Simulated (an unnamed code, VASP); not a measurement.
# TaN in VASP and in the unnamed code

```
Ta N
1.0
     0.00000    2.15503    2.18784
     2.15503    0.00000    2.18784
     2.15503    2.15503    0.00000
Ta N
1 1
Cartesian
  2.1550 2.1550 2.1878
  0.0000 0.0000 0.0000
```

Change from the starting cell: strain -0.015 along x and y, +0.000 along z, atoms carried along.

Alike in both runs: task single point; functional PBEsol; k mesh 24 × 24 × 24; occupations gaussian, width 0.15 eV; no spin polarisation.

|  | VASP | unnamed code |
| --- | --- | --- |
| version | VASP 6.6.1 | unnamed code |
| potentials or method | VASP PAW PBE potentials, release 64 (Ta_sv_GW, N) | scalar-relativistic, plane waves, PAW |
| plane-wave cutoff (eV) | 700 | 420 |
| valence electrons in the cell | 18 | 18 |

```csv
,VASP,unnamed code,unnamed code less VASP
gap on the k mesh at the Fermi level (eV),none,none,-
pressure (GPa),11.9,11.8,-0.11
"traceless stress, the component that is largest in VASP (GPa)",-7.29,-7.27,+0.020
```

VASP's potentials were made for PBE, not for PBEsol. A gap of «none» marks a metal or a gap that the smearing closes.

Neither program's run includes spin-orbit coupling.

Cost of the runs:

- unnamed code: 15 s of wall time on 2 threads of an Arm Neoverse V1, started by `dft run input.yaml --threads 2 --pin off --max-ram 5120MiB --backend cpu --events-out ev --progress --plain --runs-dir out`.

Each time is that of a single run on a shared host, so it is rough. A run may also have computed things that aren't shown. The unnamed code was a development build.
